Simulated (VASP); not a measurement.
# ZrPdSe4 (P-6m2) in VASP: further runs

Runs on ZrPdSe4. Level: PBE. Tasks: relaxation of cell and atoms, single point.

Program: VASP 6.6.1. These are calculated values, not measurements. Logs are shortened: lines on timing, memory, paths and dates and some standing lists are left out, and cuts for length are marked.

**1. The cell of the first run**

Symmetry: P-6m2, No. 187, hexagonal system. The conventional cell has a = 6.081 Å, b = 6.081 Å, c = 4.717 Å, α = 90.00°, β = 90.00°, γ = 120.00°. Within 3.9 Å of Zr (site symmetry -6m2) lie 9 Se at 2.96 to 3.51 Å and 3 Pd at 3.51 Å. Within 4.8 Å of Pd (site symmetry -6m2) lie 3 Zr at 3.51 Å and 15 Se at 3.51 to 3.85 Å and 2 Pd at 4.72 Å. Within 3.8 Å of Se (site symmetry -6m2) lie 6 Se at 2.92 Å and 3 Zr at 3.51 Å and 3 Pd at 3.51 Å. Se (site symmetry mm2) has 6 Se at 2.92 to 3.10 Å and 2 Zr at 2.96 Å and 4 Pd at 3.85 Å within 3.9 Å.

The cell was generated, and may not be a known phase.

**2. Relaxation of cell and atoms, PBE**

Input file INCAR:

```
SYSTEM = ZrPdSe4
PREC = Accurate
ENCUT = 600
EDIFF = 1E-7
ISMEAR = 0
SIGMA = 0.1
LREAL = .False.
LASPH = .True.
NELM = 60
ALGO = Normal
ISIF = 3
LWAVE = .False.
LCHARG = .False.
GGA = PE
IBRION = 2
NSW = 90
EDIFFG = -0.04
```

Input file KPOINTS:

```
regular mesh
0
Gamma
  3 3 4
  0 0 0
```

Input file POSCAR:

```
ZrPdSe4
1.0
    6.0813303200      0.0000000000      0.0000000000
   -3.0406651600      5.2665865400      0.0000000000
    0.0000000000      0.0000000000      4.7168312200
Zr Pd Se
1 1 4
Direct
    0.3333333300      0.6666666700      0.0000000000
    0.0000000000      0.0000000000      0.0000000000
    0.6666666700      0.3333333300      0.0000000000
    0.5030135000      0.0060270000      0.5000000000
    0.9939730000      0.4969865000      0.5000000000
    0.5030135000      0.4969865000      0.5000000000
```

Potentials or basis: VASP PAW PBE potentials, release 64 (Zr_sv, Pd, Se).

Run with:

```
$ cat potpaw_PBE.64/Zr_sv/POTCAR potpaw_PBE.64/Pd/POTCAR potpaw_PBE.64/Se/POTCAR > POTCAR
$ mpirun -np 1 vasp_std > vasp.out
```

OUTCAR:

```text
SYSTEM = ZrPdSe4
   PREC = Accurate
   ENCUT = 600
   EDIFF = 1E-7
   ISMEAR = 0
   LREAL = .False.
   LASPH = .True.
   NELM = 60
   ISIF = 3
   GGA = PE
   IBRION = 2
   NSW = 90
   EDIFFG = -0.04

 ion  position               nearest neighbor table
   1  0.333  0.667  0.000-   4 2.96   4 2.96   5 2.96   5 2.96   6 2.96   6 2.96   2 3.51   2 3.51
                             2 3.51
   2  0.000  0.000  0.000-   1 3.51   1 3.51   1 3.51
   3  0.667  0.333  0.000-
   4  0.503  0.006  0.500-   1 2.96   1 2.96
   5  0.994  0.497  0.500-   1 2.96   1 2.96
   6  0.503  0.497  0.500-   1 2.96   1 2.96

  LATTYP: Found a hexagonal cell.
 ALAT       =     6.0813303200
 C/A-ratio  =     0.7756248998

  Lattice vectors:

 A1 = (   6.0813303200,   0.0000000000,   0.0000000000)
 A2 = (  -3.0406651600,   5.2665865400,   0.0000000000)
 A3 = (   0.0000000000,   0.0000000000,   4.7168312200)

Analysis of symmetry for initial positions (statically):
=====================================================================
 Subroutine PRICEL returns:
 Original cell was already a primitive cell.

 Routine SETGRP: Setting up the symmetry group for a
 hexagonal supercell.

 Subroutine GETGRP returns: Found 12 space group operations
 (whereof 12 operations were pure point group operations)
 out of a pool of 24 trial point group operations.

The static configuration has the point symmetry D_3h.

Analysis of symmetry for dynamics (positions and initial velocities):
=====================================================================
 Subroutine PRICEL returns:
 Original cell was already a primitive cell.

 Routine SETGRP: Setting up the symmetry group for a
 hexagonal supercell.

 Subroutine GETGRP returns: Found 12 space group operations
 (whereof 12 operations were pure point group operations)
 out of a pool of 24 trial point group operations.

The dynamic configuration has the point symmetry D_3h.

 Subroutine INISYM returns: Found 12 space group operations
 (whereof 12 operations are pure point group operations),
 and found     1 'primitive' translations

----------------------------------------------------------------------------------------

                                     Primitive cell

  volume of cell :     151.0700

  direct lattice vectors                    reciprocal lattice vectors
     6.081330320  0.000000000  0.000000000     0.164437705  0.094938153  0.000000000
    -3.040665160  5.266586540  0.000000000     0.000000000  0.189876306  0.000000000
     0.000000000  0.000000000  4.716831220     0.000000000  0.000000000  0.212006738

  length of vectors
     6.081330320  6.081330315  4.716831220     0.189876306  0.189876306  0.212006738

  position of ions in fractional coordinates (direct lattice)
     0.333333330  0.666666670  0.000000000
     0.000000000  0.000000000  0.000000000
     0.666666670  0.333333330  0.000000000
     0.503013500  0.006027000  0.500000000
     0.993973000  0.496986500  0.500000000
     0.503013500  0.496986500  0.500000000

  ion indices of the primitive-cell ions
   primitive index   ion index
                 1           1
                 2           2
                 3           3
                 4           4
                 5           5
                 6           6

----------------------------------------------------------------------------------------

 KPOINTS: regular mesh

Automatic generation of k-mesh.
 Grid dimensions read from file:
 generate k-points for:    3    3    4

 Generating k-lattice:

  Cartesian coordinates                     Fractional coordinates (reciprocal lattice)
     0.054812568  0.031646051  0.000000000     0.333333333  0.000000000  0.000000000
     0.000000000  0.063292102  0.000000000     0.000000000  0.333333333  0.000000000
     0.000000000  0.000000000  0.053001684     0.000000000  0.000000000  0.250000000

  Length of vectors
     0.063292102  0.063292102  0.053001684

  Shift w.r.t. Gamma in fractional coordinates (k-lattice)
     0.000000000  0.000000000  0.000000000

 Subroutine IBZKPT returns following result:
 ===========================================

 Found      9 irreducible k-points:

 Following reciprocal coordinates:
            Coordinates               Weight
  0.000000  0.000000  0.000000      1.000000
  0.333333 -0.000000  0.000000      6.000000
  0.333333  0.333333  0.000000      2.000000
  0.000000  0.000000  0.250000      2.000000
  0.333333 -0.000000  0.250000     12.000000
  0.333333  0.333333  0.250000      4.000000
  0.000000  0.000000  0.500000      1.000000
  0.333333 -0.000000  0.500000      6.000000
  0.333333  0.333333  0.500000      2.000000
   k-points           NKPTS =      9   k-points in BZ     NKDIM =      9   number of bands    NBANDS=     27
   number of dos      NEDOS =    301   number of ions     NIONS =      6
   total plane-waves  NPLWV = 100000
   dimension x,y,z NGX =    50 NGY =   50 NGZ =   40
   dimension x,y,z NGXF=   100 NGYF=  100 NGZF=   80
   ions per type =               1   1   4
   NGX,Y,Z   is equivalent  to a cutoff of  13.67, 13.67, 14.10 a.u.
   NGXF,Y,Z  is equivalent  to a cutoff of  27.34, 27.34, 28.20 a.u.
 SYSTEM =  ZrPdSe4
   PREC   = accura    normal or accurate (medium, high low for compatibility)
   ISTART =      0    job   : 0-new  1-cont  2-samecut
   ICHARG =      2    charge: 1-file 2-atom 10-const
   ISPIN  =      1    spin polarized calculation?
   LNONCOLLINEAR =      F non collinear calculations
   LSORBIT =      F    spin-orbit coupling
   LASPH  =      T    aspherical Exc in radial PAW
   ENCUT  =  600.0 eV  44.10 Ry    6.64 a.u.  12.15 12.15  9.42*2*pi/ulx,y,z
   NELM   =     60;   NELMIN=  2; NELMDL= -5     # of ELM steps
   EDIFF  = 0.1E-06   stopping-criterion for ELM
   LREAL  =      F    real-space projection
   EDIFFG = -.4E-01   stopping-criterion for IOM
   NSW    =     90    number of steps for IOM
   IBRION =      2    ionic relax: 0-MD 1-quasi-New 2-CG
   NFREE  =      1    steps in history (QN), initial steepest desc. (CG)
   ISIF   =      3    stress and relaxation
   ISYM   =      2    0-nonsym 1-usesym 2-fastsym
   POTIM  = 0.5000    time-step for ionic-motion
   TEBEG  =    0.0;   TEEND  =   0.0 temperature during run
   PSTRESS=    0.0 pullay stress
   NELECT =      46.0000    total number of electrons
   NUPDOWN=      -1.0000    fix difference up-down
   EMIN   =  10.00;   EMAX   =-10.00  energy-range for DOS
   EFERMI =   0.00;   METHOD = LEGACY
   ISMEAR =     0;   SIGMA  =   0.10  broadening in eV -4-tet -1-fermi 0-gaus
   EFERMI_NEDOS =   21; number of points for ismear=-14 and -15
   IALGO  =     38    algorithm
   IMIX   =      4    mixing-type and parameters
     AMIX     =   0.40;   BMIX     =  1.00
     AMIX_MAG =   1.60;   BMIX_MAG =  1.00
  volume/ion in A,a.u.               =      25.18       169.91
  Fermi-wavevector in a.u.,A,eV,Ry     =   1.101374  2.081295 16.504195  1.213024
  Thomas-Fermi vector in A             =   2.237800
   LORBIT       =      0    0 simple, 1 ext, 2 COOP (PROOUT), +10 PAW based schemes
   GGA     = PE    functional components
   LHFCALC =     F    Hartree Fock is set to
   AEXX    =    0.0000 exact exchange contribution
   IVDW    =     0    specifies the selected vdW correction
   LEPSILON=     F    determine dielectric tensor
   LRPA    =     F    only Hartree local field effects (RPA)
 conjugate gradient relaxation of ions
 non-spin polarized calculation
 Gauss-broadening in eV      SIGMA  =   0.10
  energy-cutoff  :      600.00
  volume of cell :      151.07
 maximum number of plane-waves:      5057
 NGX is ok and might be reduce to    50

--------------------------------------- Ionic step        1  -------------------------------------------

 number of electron      46.0000000 magnetization

 Free energy of the ion-electron system (eV)
  ---------------------------------------------------
  ext. energy  EPLUGINS =         0.00000000
  ---------------------------------------------------
  free energy    TOTEN  =       -25.79818116 eV

  energy without entropy =      -25.77788606  energy(sigma->0) =      -25.78803361

 E-fermi :   4.2275     XC(G=0):  -9.6997

 val. band max:        4.2060866368   @ k =   0.0000   0.0000   0.2500
 cond. band min:       4.3816778054   @ k =   0.0000   0.0000   0.5000
 fundamental gap:      0.1755911686
 Fermi energy:         4.2274591936

 k-point     1 :       0.0000    0.0000    0.0000
  band No.  band energies     occupation
      1     -45.6829      2.00000
      2     -23.7052      2.00000
      3     -23.7052      2.00000
      4     -23.4773      2.00000
      5     -10.5731      2.00000
      6      -7.6931      2.00000
[... 372 lines left out ...]
  FREE ENERGIE OF THE ION-ELECTRON SYSTEM (eV)
  ---------------------------------------------------
  free  energy   TOTEN  =       -26.5290263838 eV

  energy  without entropy=      -26.5046320406  energy(sigma->0) =      -26.51682921

[... ionic steps 4 to 8 ...]

--------------------------------------- Ionic step        9  -------------------------------------------

 number of electron      46.0000004 magnetization

------------------------ aborting loop because EDIFF is reached ----------------------------------------

  FORCE on cell =-STRESS in cart. coord.  units (eV):
  Direction    XX          YY          ZZ          XY          YZ          ZX
  --------------------------------------------------------------------------------------
  -------------------------------------------------------------------------------------
  Total       -0.3275717     -0.3275717      0.1161800      0.0000000      0.0000000      0.0000000
  in kB       -3.9532642     -3.9532641      1.4021064      0.0000000      0.0000000      0.0000000
  external PRESSURE =      -2.1681406 kB  Pullay stress =       0.0000000 kB
[... 65 lines left out ...]
  energy  without entropy=      -26.7240565872  energy(sigma->0) =      -26.74318770

--------------------------------------- Ionic step       11  -------------------------------------------

 number of electron      46.0000005 magnetization

 Free energy of the ion-electron system (eV)
  ---------------------------------------------------
  ext. energy  EPLUGINS =         0.00000000
  ---------------------------------------------------
  free energy    TOTEN  =       -26.76304198 eV

  energy without entropy =      -26.72329281  energy(sigma->0) =      -26.74316739

 E-fermi :   5.7324     XC(G=0): -10.3369

 val. band max:        5.7270325408   @ k =   0.3333   0.3333   0.5000
 cond. band min:       5.8601305732   @ k =   0.3333  -0.0000   0.5000
 fundamental gap:      0.1330980324
 Fermi energy:         5.7324321199

 k-point     1 :       0.0000    0.0000    0.0000
  band No.  band energies     occupation
      1     -43.9628      2.00000
      2     -21.9766      2.00000
      3     -21.9766      2.00000
      4     -21.9286      2.00000
      5     -10.1111      2.00000
      6      -6.9169      2.00000
[... 292 lines left out ...]
  FREE ENERGIE OF THE ION-ELECTRON SYSTEM (eV)
  ---------------------------------------------------
  free  energy   TOTEN  =       -26.7630419753 eV

  energy  without entropy=      -26.7232928072  energy(sigma->0) =      -26.74316739

 reached required accuracy - stopping structural energy minimisation
```

It took 5.7 min on 1 thread of Intel Xeon 6975P-C (Granite Rapids), shared host; peak memory 0.34 GiB.

Results:

```yaml
Free_energy: -26.7630 eV
Relaxed_volume: 22.00 Å³/atom
Relaxed_cell: a = 5.569 Å, b = 5.569 Å, c = 4.916 Å, α = 90.00°, β = 90.00°, γ = 120.00°
Space_group_after_relaxing_to_0.1_Å: P-6m2 (No. 187)
Energy_gained_by_relaxing: 160.8 meV/atom
Ionic_steps: 11
Pressure_after_relaxing: 0.0 GPa
Largest_force_after_relaxing: 0.009 eV/Å
Band_gap_on_the_k_mesh: zero (bands 23 and 24 overlap by 0.28 eV)
```

Forces on the atoms (eV/Å):
```
Zr   0.000  0.000  0.000
Pd   0.000  0.000  0.000
Se   0.000  0.000  0.000
Se   0.000 -0.009  0.000
Se   0.008  0.004  0.000
Se  -0.008  0.004  0.000
```

Step by step:
| step | energy change (eV) | largest force (eV/Å) | pressure (GPa) | volume (Å³) |
| --- | --- | --- | --- | --- |
| 1 | 0.0000 | 1.7054 | -5.94 | 151.07 |
| 2 | -0.7284 | 0.6734 | 1.58 | 131.54 |
| 3 | -0.7308 | 0.5814 | 2.24 | 130.46 |
| 4 | -0.9212 | 0.1072 | 0.95 | 131.95 |
| 5 | -0.9329 | 0.4591 | 0.69 | 132.47 |
| 6 | -0.9338 | 0.3899 | 0.73 | 132.37 |
| 7 | -0.9532 | 0.0306 | -0.91 | 134.48 |
| 8 | -0.9535 | 0.0654 | -0.74 | 134.26 |
| 9 | -0.9626 | 0.0035 | -0.22 | 132.76 |
| 10 | -0.9641 | 0.0311 | 0.13 | 131.85 |
| 11 | -0.9649 | 0.0087 | -0.01 | 132.02 |

Final structure:
```
Zr Pd Se
1.0
     5.56857    0.00000    0.00000
    -2.78429    4.82253    0.00000
     0.00000    0.00000    4.91619
Zr Pd Se
1 1 4
Direct
  0.33333 0.66667 0.00000
  0.00000 0.00000 0.00000
  0.66667 0.33333 0.00000
  0.49157 0.98313 0.50000
  0.01687 0.50843 0.50000
  0.49157 0.50843 0.50000
```

Levels at points of the mesh, in eV from the Fermi level:
```csv
k point,band 21,band 22,band 23,band 24,band 25,band 26
"(0.00, 0.00, 0.00)",-1.01,-0.95,-0.39,1.82,1.82,2.19
"(0.00, 0.00, 0.50)",-0.34,-0.34,-0.09,1.45,1.45,2.24
```

Caveat: the k points lie up to 0.43 Å⁻¹ apart in the final cell.

**3. Relaxation of cell and atoms, PBE**

This run uses another cell than the first one, of 22.01 Å³/atom.

Input file INCAR:

```
PREC = Accurate ; ENCUT = 600
EDIFF = 1E-6 ; ISMEAR = 0
SIGMA = 0.1 ; LREAL = False
LASPH = True ; NELM = 60
ALGO = Normal ; ISIF = 3
LWAVE = False ; LCHARG = False
GGA = PE ; IBRION = 2
NSW = 90 ; EDIFFG = -0.04
```

Input file KPOINTS:

```
regular mesh
0
Gamma
  6 6 4
```

Input file POSCAR:

```
ZrPdSe4
1.0
    5.5694941444      0.0000000000      0.0000000000
   -2.7847470722      4.8233234153      0.0000000000
    0.0000000000      0.0000000000      4.9154083649
Zr Pd Se
1 1 4
Direct
    0.3333333333      0.6666666667      0.0000000000
    0.0000000000      0.0000000000      0.0000000000
    0.6666666667      0.3333333333      0.0000000000
    0.4913510328      0.9827020656      0.5000000000
    0.0172979344      0.5086489672      0.5000000000
    0.4913510328      0.5086489672      0.5000000000
```

Potentials or basis: VASP PAW PBE potentials, release 64 (Zr_sv, Pd, Se).

Run with:

```
$ cat potpaw_PBE.64/Zr_sv/POTCAR potpaw_PBE.64/Pd/POTCAR potpaw_PBE.64/Se/POTCAR > POTCAR
$ mpirun -np 1 vasp_std > vasp.out
```

Run time: 4.4 min. Hardware: 1 thread of Intel Xeon 6975P-C (Granite Rapids), shared host; peak memory 0.36 GiB.

Results (log left out):

* Free energy: -27.3967 eV
* Relaxed volume: 21.43 Å³/atom
* Relaxed cell: a = 5.345 Å, b = 5.345 Å, c = 5.197 Å, α = 90.00°, β = 90.00°, γ = 120.00°
* Space group after relaxing (to 0.1 Å): P-6m2 (No. 187)
* Energy gained by relaxing: 32.7 meV/atom
* Ionic steps: 6
* Pressure after relaxing: -0.1 GPa
* Largest force after relaxing: 0.032 eV/Å
* Band gap on the k mesh: zero (bands 23 and 24 overlap by 0.41 eV)

Forces on the atoms (eV/Å):
```
Zr   0.000  0.000  0.000
Pd   0.000  0.000  0.000
Se   0.000  0.000  0.000
Se   0.000  0.032  0.000
Se  -0.028 -0.016  0.000
Se   0.028 -0.016  0.000
```

Stress tensor (GPa, compression positive):
```
-0.09  0.00  0.00
 0.00 -0.09  0.00
 0.00  0.00 -0.27
```

Step by step:
| step | energy change (eV) | largest force (eV/Å) | pressure (GPa) | volume (Å³) |
| --- | --- | --- | --- | --- |
| 1 | 0.0000 | 0.1925 | -0.97 | 132.04 |
| 2 | -0.1196 | 0.3815 | -0.12 | 129.46 |
| 3 | -0.1675 | 0.5137 | 1.32 | 126.65 |
| 4 | -0.1926 | 0.1231 | -0.57 | 129.25 |
| 5 | -0.1961 | 0.0415 | -0.12 | 128.56 |
| 6 | -0.1960 | 0.0324 | -0.15 | 128.60 |

Final structure:
```xyz
6
Lattice="5.3451 0.0000 0.0000 -2.6726 4.6290 0.0000 0.0000 0.0000 5.1974" Properties=species:S:1:pos:R:3 pbc="T T T"
Zr    0.0000    3.0860    5.1974
Pd    0.0000    0.0000    5.1974
Se    2.6726    1.5430    5.1974
Se    0.0000    4.5933    2.5987
Se   -1.3053    2.3324    2.5987
Se    1.3053    2.3324    2.5987
```

Levels at points of the mesh, in eV from the Fermi level:
| k point | band 20 | band 21 | band 22 | band 23 | band 24 | band 25 | band 26 | band 27 |
| --- | --- | --- | --- | --- | --- | --- | --- | --- |
| (0.00, 0.00, 0.00) | -1.35 | -1.35 | -1.07 | -0.54 | 2.23 | 2.24 | 2.24 | 2.68 |
| (0.50, 0.00, 0.00) | -1.44 | -1.24 | -1.16 | -0.90 | -0.08 | 0.81 | 1.34 | 1.98 |
| (0.00, 0.00, 0.50) | -1.31 | -0.65 | -0.65 | -0.27 | 1.22 | 1.22 | 2.32 | 2.57 |
| (0.50, 0.00, 0.50) | -1.79 | -1.02 | -1.01 | -0.82 | 0.04 | 0.30 | 0.88 | 1.42 |

**4. Single point, PBE**

This run uses another cell than the first one, of 21.43 Å³/atom.

Input file INCAR:

```
SYSTEM = ZrPdSe4
ALGO = Normal
EDIFF = 1E-7
ENCUT = 520
GGA = PE
ISIF = 2
ISMEAR = 0
LASPH = .TRUE.
LCHARG = .TRUE.
LELF = .TRUE.
LREAL = .FALSE.
LVHAR = .TRUE.
LWAVE = .FALSE.
NBANDS = 32
NELM = 100
PREC = Accurate
SIGMA = 0.1
```

Input file KPOINTS:

```
k-points
0
G
  12 12 8
  0 0 0
```

Input file POSCAR:

```
ZrPdSe4
1.0
    5.2674612834      0.0000000000      0.0000000000
   -2.6337306417      4.5617552848      0.0000000000
    0.0000000000      0.0000000000      5.3505331705
Zr Pd Se
1 1 4
Direct
    0.3333333333      0.6666666667      0.0000000000
    0.0000000000      0.0000000000      0.0000000000
    0.6666666667      0.3333333333      0.0000000000
    0.4976133014      0.9952266028      0.5000000000
    0.0047733972      0.5023866986      0.5000000000
    0.4976133014      0.5023866986      0.5000000000
```

Run with:

```
$ cat potpaw_PBE.64/Zr_sv/POTCAR potpaw_PBE.64/Pd/POTCAR potpaw_PBE.64/Se/POTCAR > POTCAR
$ mpirun -np 1 vasp_std > vasp.out
```

Wall time 4.2 min (1 thread of Intel Xeon 6975P-C (Granite Rapids), shared host); peak memory 0.52 GiB.

Results (log left out):

| Property | Result |
| --- | --- |
| Free energy | -27.5488 eV |
| Pressure | 0.1 GPa |
| Largest force | 0.007 eV/Å |
| Band gap on the k mesh | zero (bands 23 and 24 overlap by 1.26 eV) |

Forces in eV/Å, atoms in the order of the input:
```
Zr   0.000  0.000  0.000
Pd   0.000  0.000  0.000
Se   0.000  0.000  0.000
Se   0.000  0.007  0.000
Se  -0.006 -0.003  0.000
Se   0.006 -0.003  0.000
```

Levels at points of the mesh, in eV from the Fermi level:
| k point | band 21 | band 22 | band 23 | band 24 | band 25 | band 26 |
| --- | --- | --- | --- | --- | --- | --- |
| (0.00, 0.00, 0.00) | -1.51 | -1.12 | -0.62 | 1.77 | 2.37 | 2.37 |
| (0.50, 0.00, 0.00) | -1.36 | -1.23 | -1.03 | -0.01 | 0.65 | 1.19 |
| (0.00, 0.00, 0.50) | -0.78 | -0.78 | -0.36 | 1.05 | 1.05 | 2.07 |
| (0.50, 0.00, 0.50) | -1.20 | -1.14 | -1.03 | -0.01 | 0.16 | 0.78 |

**5. Summary**

| task | cell | k mesh | cutoff (eV) | gap on the mesh (eV) | pressure (GPa) | relaxed volume (Å³/atom) | largest force (eV/Å) |
| --- | --- | --- | --- | --- | --- | --- | --- |
| relaxation of cell and atoms | relaxed from a = 6.081, b = 6.081, c = 4.717 Å, angles 90.0, 90.0, 120.0°, 6 atoms, atomic positions A | 3 × 3 × 4 | 600 | none | 0.0 | 22.00 | 0.01 |
| relaxation of cell and atoms | relaxed from a = 5.569, b = 5.569, c = 4.915 Å, angles 90.0, 90.0, 120.0°, 6 atoms, atomic positions B | 6 × 6 × 4 | 600 | none | -0.1 | 21.43 | 0.03 |
| single point | a = 5.267, b = 5.267, c = 5.351 Å, angles 90.0, 90.0, 120.0°, 6 atoms, atomic positions C | 12 × 12 × 8 | 520 | none | 0.1 | - | 0.01 |

Alike in all rows: level PBE; potentials or basis VASP PAW PBE potentials, release 64 (Zr_sv, Pd, Se); no spin polarisation; smearing gaussian 0.1 eV.

Caveats: some runs use coarse meshes.

Absolute energies hang on the potentials; compare differences alone.

The gap in the log of VASP goes by the Fermi energy; the results here count the filled bands.